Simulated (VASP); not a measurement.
The system is BeSe2.

```
Be Se
1.0
     3.76050    0.00000    0.00000
    -1.88025    3.25669    0.00000
     0.00000    0.00000    5.06140
Be Se
1 2
Direct
  0.33333 0.66667 0.22642
  0.66667 0.33333 0.41215
  0.66667 0.33333 0.89366
```

The cell was generated, and may not be a known phase.

| Quantity | Value |
| --- | --- |
| Program | VASP 6.6.1 |
| Task | relaxation of cell and atoms |
| Functional | PBE |
| Potentials or basis | VASP PAW PBE potentials, release 64 (Be, Se) |
| Cutoff | 600 eV |
| k mesh | 6 × 6 × 4 |
| Occupations | gaussian, width 0.2 eV |
| Spin | no spin polarisation |

At the start: pressure 1.1 GPa; volume 20.66 Å³/atom.

**Question.** Where does the relaxation end?

**Answer.** Over 12 steps the energy falls by 142.2 meV/atom and the volume is 19.55 Å³/atom (-5.4 %); space group P3m1 (No. 156, to 0.1 Å) before, P-6m2 (No. 187, to 0.1 Å).

Step by step:
| step | energy change (eV) | largest force (eV/Å) | pressure (GPa) | volume (Å³) |
| --- | --- | --- | --- | --- |
| 1 | 0.0000 | 0.9605 | 1.08 | 61.99 |
| 2 | -0.2386 | 0.6983 | -4.09 | 62.80 |
| 3 | -0.2902 | 0.6169 | -3.27 | 62.62 |
| 4 | -0.3460 | 0.4786 | 0.12 | 59.22 |
| 5 | -0.3465 | 0.4924 | 0.48 | 58.92 |
| 6 | -0.3638 | 0.4363 | 0.44 | 58.78 |
| 7 | -0.4024 | 0.2725 | 0.48 | 58.37 |
| 8 | -0.4149 | 0.4418 | 1.55 | 57.55 |
| 9 | -0.4213 | 0.2953 | 0.95 | 57.88 |
| 10 | -0.4017 | 0.4339 | -2.35 | 59.90 |
| 11 | -0.4257 | 0.0512 | -0.10 | 58.46 |
| 12 | -0.4266 | 0.0254 | -0.22 | 58.66 |

Final structure:
```yaml
crystal:
  lattice:
    - [3.56575, 0.00000, 0.00000]
    - [-1.78288, 3.08803, 0.00000]
    - [0.00000, 0.00000, 5.32707]
  atoms:
    - { symbol: Be, position: [0.33333, 0.66667, 0.17959] }
    - { symbol: Se, position: [0.66667, 0.33333, 0.42490] }
    - { symbol: Se, position: [0.66667, 0.33333, 0.92775] }
```

Run time: the PBE cell relaxation behind this (3 atoms in its input) took 6.5 min of wall time on one MPI rank of Intel Xeon 8481C. Command: `mpirun -np 1 vasp_std > vasp.out`. The host was shared with other jobs.
